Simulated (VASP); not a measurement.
# PtSe2 in VASP: further runs, part 2 of 2

VASP 6.6.1. Earlier steps stand in the parts before.

## Step 3: Single point, PBE

This run uses another cell than the first one.

INCAR

```
SYSTEM = PtSe2
  ALGO = Normal
  DIPOL = 0.5 0.5 0.500
  EDIFF = 1E-6
  ENCUT = 400
  GGA = PE
  GGA_COMPAT = .FALSE.
  IDIPOL = 3
  ISIF = 2
  ISMEAR = 0
  LASPH = .TRUE.
  LCHARG = .FALSE.
  LDIPOL = .TRUE.
  LREAL = .FALSE.
  LWAVE = .FALSE.
  NBANDS = 18
  NELM = 120
  NELMDL = -8
  PREC = Accurate
  SIGMA = 0.02
```

KPOINTS

```
k-points
0
G
  12 12 1
  0 0 0
```

POSCAR

```
PtSe2
1.0
    3.7855680170      0.0000000000      0.0000000000
   -1.8927840090      3.2783980700      0.0000000000
    0.0000000000      0.0000000000     25.1498390140
Se Pt
2 1
Direct
    0.6666666667      0.3333333333      0.4488084296
    0.3333333333      0.6666666667      0.5511915704
    0.0000000000      0.0000000000      0.5000000000
```

Potentials or basis: VASP PAW PBE potentials, release 64 (Se, Pt).

Run with:

```bash
$ cat potpaw_PBE.64/Se/POTCAR potpaw_PBE.64/Pt/POTCAR > POTCAR
$ mpirun -np 1 vasp_std > vasp.out
```

Run time: 2.5 min. Hardware: 1 thread of Intel Xeon 8481C, shared host; peak memory 0.39 GiB.

Results (log left out):

| Property | Result |
| --- | --- |
| Free energy | -14.2891 eV |
| Band gap on the k mesh | 1.35 eV (least direct gap 1.47 eV) |

Levels at points of the mesh, in eV from the valence-band top:
```csv
k point,band 8,band 9,band 10,band 11,band 12,band 13,band 14,band 15
"(0.00, 0.00, 0.00)",-1.14,-0.51,-0.08,-0.08,2.88,2.88,4.47,5.25
"(0.50, 0.00, 0.00)",-2.23,-1.92,-1.88,-1.28,2.29,2.67,4.70,6.22
```

Caveat: spin-orbit coupling is left out, which moves the levels of the heavy elements.

## Step 4: Single point, PBE

INCAR

```
ALGO = Normal
DIPOL = 0.5 0.5 0.500
EDIFF = 1E-6
ENCUT = 400
GGA = PE
GGA_COMPAT = F
IDIPOL = 3
ISIF = 2
ISMEAR = 0
LASPH = T
LCHARG = F
LDIPOL = T
LREAL = F
LWAVE = F
NBANDS = 18
NELM = 120
NELMDL = -8
PREC = Accurate
SIGMA = 0.05
```

KPOINTS

```
k-points
0
Gamma
  12 12 1
```

POSCAR

```
PtSe2
1.0
    3.7240000000      0.0000000000      0.0000000000
   -1.8620000000      3.2250786040      0.0000000000
    0.0000000000      0.0000000000     25.0620000000
Se Pt
2 1
Direct
    0.6666666667      0.3333333334      0.4495052270
    0.3333333333      0.6666666666      0.5504947730
    0.0000000000      0.0000000000      0.5000000000
```

Run with:

```bash
$ cat potpaw_PBE.64/Se/POTCAR potpaw_PBE.64/Pt/POTCAR > POTCAR
$ mpirun -np 1 vasp_std > vasp.out
```

It took 2.6 min on 1 thread of Intel Xeon (Emerald Rapids), shared host; peak memory 0.31 GiB.

Results (log left out):

```
Free energy            : -14.2564 eV
Largest force          : 0.670 eV/Å
Band gap on the k mesh : 1.41 eV (least direct gap 1.56 eV)
```

Forces in eV/Å, atoms in the order of the input:
```
Se   0.000  0.000 -0.670
Se   0.000  0.000  0.670
Pt   0.000  0.000  0.000
```

Levels at points of the mesh, in eV from the valence-band top:
```
           k point  band 7  band 8  band 9  band 10  band 11  band 12  band 13  band 14  band 15  band 16
(0.00, 0.00, 0.00)   -2.98   -1.17   -0.58    -0.08    -0.08     3.08     3.08     4.59     5.17     5.61
(0.50, 0.00, 0.00)   -2.47   -2.39   -2.02    -2.01    -1.37     2.47     2.85     4.81     6.22     7.70
```

Caveat: spin-orbit coupling is left out, which moves the levels of the heavy elements.

## Step 5: Single point, PBE+D3(BJ)

This run uses another cell than the first one.

INCAR

```
SYSTEM = PtSe2
PREC = Accurate
ENCUT = 400
EDIFF = 1E-6
ISMEAR = 0
SIGMA = 0.02
LREAL = .FALSE.
LASPH = .TRUE.
NELM = 120
ALGO = Normal
ISIF = 2
LWAVE = .FALSE.
LCHARG = .FALSE.
LDIPOL = .TRUE.
IDIPOL = 3
DIPOL = 0.5 0.5 0.500
GGA = PE
IVDW = 12
NBANDS = 18
GGA_COMPAT = .FALSE.
NELMDL = -8
```

KPOINTS

```
regular mesh
0
G
  12 12 1
  0 0 0
```

POSCAR

```
PtSe2
1.0
    3.7480871460      0.0000000000      0.0000000000
   -1.8740435730      3.2459386840      0.0000000000
    0.0000000000      0.0000000000     25.2318168570
Se Pt
2 1
Direct
    0.6666666667      0.3333333333      0.4481625037
    0.3333333333      0.6666666667      0.5518374963
    0.0000000000      0.0000000000      0.5000000000
```

Potentials or basis: VASP PAW PBE potentials, release 64 (Se, Pt).

Run with:

```bash
$ cat potpaw_PBE.64/Se/POTCAR potpaw_PBE.64/Pt/POTCAR > POTCAR
$ mpirun -np 1 vasp_std > vasp.out
```

OUTCAR:

```text
SYSTEM = PtSe2
   PREC = Accurate
   ENCUT = 400
   EDIFF = 1E-6
   ISMEAR = 0
   LREAL = .FALSE.
   LASPH = .TRUE.
   NELM = 120
   ISIF = 2
   GGA = PE
   IVDW = 12
   NELMDL = -8
 IVDW          = 12

 ion  position               nearest neighbor table
   1  0.667  0.333  0.448-   3 2.53   3 2.53   3 2.53
   2  0.333  0.667  0.552-   3 2.53   3 2.53   3 2.53
   3  0.000  0.000  0.500-   1 2.53   2 2.53   2 2.53   1 2.53   1 2.53   2 2.53

  LATTYP: Found a hexagonal cell.
 ALAT       =     3.7480871460
 C/A-ratio  =     6.7319184091

[... 594 lines left out ...]
  FORCE on cell =-STRESS in cart. coord.  units (eV):
  Direction    XX          YY          ZZ          XY          YZ          ZX
  --------------------------------------------------------------------------------------
  -------------------------------------------------------------------------------------
  Total      -0.94574    -0.94574    -0.21791     0.00000     0.00000     0.00000
  in kB      -4.93609    -4.93609    -1.13734     0.00000     0.00000     0.00000
  external pressure =       -3.67 kB  Pullay stress =        0.00 kB

 VOLUME and BASIS-vectors are now :
 -----------------------------------------------------------------------------
  energy-cutoff  :      400.00
  volume of cell :      306.97
      direct lattice vectors                 reciprocal lattice vectors
     3.748087146  0.000000000  0.000000000     0.266802761  0.154038646  0.000000000
    -1.874043573  3.245938684  0.000000000     0.000000000  0.308077292  0.000000000
     0.000000000  0.000000000 25.231816857     0.000000000  0.000000000  0.039632501

 POSITION                                       TOTAL-FORCE (eV/Angst)
 -----------------------------------------------------------------------------------
      1.87404      1.08198     11.30795         0.000000      0.000000      0.071967
     -0.00000      2.16396     13.92386        -0.000000      0.000000     -0.071967
      0.00000      0.00000     12.61591         0.000000      0.000000     -0.000000
 -----------------------------------------------------------------------------------
    total drift:                                0.000000      0.000000     -0.000000

  FREE ENERGIE OF THE ION-ELECTRON SYSTEM (eV)
  ---------------------------------------------------
  free  energy   TOTEN  =       -15.1742212754 eV

  energy  without entropy=      -15.1742212754  energy(sigma->0) =      -15.17422128

 vacuum level on the upper side and lower side of the slab         2.193         2.193
```

OSZICAR:

```text
N       E                     dE             d eps       ncg     rms          rms(c)
DAV:   1     0.153646393550E+03    0.15365E+03   -0.61746E+03   684   0.705E+02
DAV:   2     0.236006365602E+01   -0.15129E+03   -0.14286E+03  1020   0.150E+02
DAV:   3    -0.148607321541E+02   -0.17221E+02   -0.16950E+02   870   0.612E+01
[... 17 lines left out ...]
DAV:  21    -0.142960227550E+02   -0.12606E-04   -0.82298E-06   858   0.125E-02    0.454E-03
DAV:  22    -0.142960284830E+02   -0.57280E-05   -0.20702E-07   738   0.238E-03    0.271E-03
DAV:  23    -0.142960337236E+02   -0.52406E-05   -0.19118E-07   710   0.185E-03    0.994E-04
DAV:  24    -0.142960374915E+02   -0.37678E-05   -0.76968E-08   704   0.119E-03    0.203E-04
DAV:  25    -0.142960383692E+02   -0.87780E-06   -0.16984E-08   740   0.617E-04
   1 F= -.15174221E+02 E0= -.15174221E+02  d E =-.431841E-17
```

stdout:

```text
POSCAR found type information on POSCAR SePt
 POSCAR found :  2 types and       3 ions
 scaLAPACK will be used
 LDA part: xc-table for (Slater+PW92), standard interpolation
 POSCAR, INCAR and KPOINTS ok, starting setup
 FFT: planning ... GRIDC
 FFT: planning ... GRID_SOFT
 FFT: planning ... GRID
 WAVECAR not read
 entering main loop
```

Wall time 2 min (1 thread of Intel Xeon (Emerald Rapids), shared host); peak memory 0.31 GiB.

Results:

```
Free energy                : -15.1742 eV
Largest force              : 0.072 eV/Å
Band gap on the k mesh     : 1.39 eV (least direct gap 1.58 eV)
Dispersion energy per atom : -0.293 eV
```

Forces on the atoms (eV/Å):
```
Se   0.000  0.000  0.072
Se   0.000  0.000 -0.072
Pt   0.000  0.000  0.000
```

Levels at points of the mesh, in eV from the valence-band top:
```tsv
k point	band 7	band 8	band 9	band 10	band 11	band 12	band 13	band 14	band 15	band 16
(0.00, 0.00, 0.00)	-2.77	-1.19	-0.55	0.00	0.00	2.95	2.95	4.52	5.27	5.60
(0.50, 0.00, 0.00)	-2.26	-2.24	-1.91	-1.79	-1.34	2.38	2.71	4.71	6.22	7.67
```

Caveat: spin-orbit coupling is left out, which moves the levels of the heavy elements.

## Step 6: Summary

```csv
level,cell,smearing,gap on the mesh (eV),largest force (eV/Å)
PBE,"a = 3.707, b = 3.707, c = 25.298 Å, angles 90.0, 90.0, 120.0°, 3 atoms, atomic positions A",gaussian 0.02 eV,1.37,0.08
PBE,"a = 3.786, b = 3.786, c = 25.150 Å, angles 90.0, 90.0, 120.0°, 3 atoms, atomic positions B",gaussian 0.02 eV,1.35,-
PBE,"a = 3.724, b = 3.724, c = 25.062 Å, angles 90.0, 90.0, 120.0°, 3 atoms, atomic positions C",gaussian 0.05 eV,1.41,0.67
PBE+D3(BJ),"a = 3.748, b = 3.748, c = 25.232 Å, angles 90.0, 90.0, 120.0°, 3 atoms, atomic positions D",gaussian 0.02 eV,1.39,0.07
```

Alike in all rows: task single point; potentials or basis VASP PAW PBE potentials, release 64 (Se, Pt); no spin polarisation; k mesh 12 × 12 × 1; cutoff (eV) 400.

Caveats: spin-orbit coupling is left out, which moves the levels of the heavy elements.

Total energies depend on the potentials used, so only differences within one code and one set of settings carry meaning.
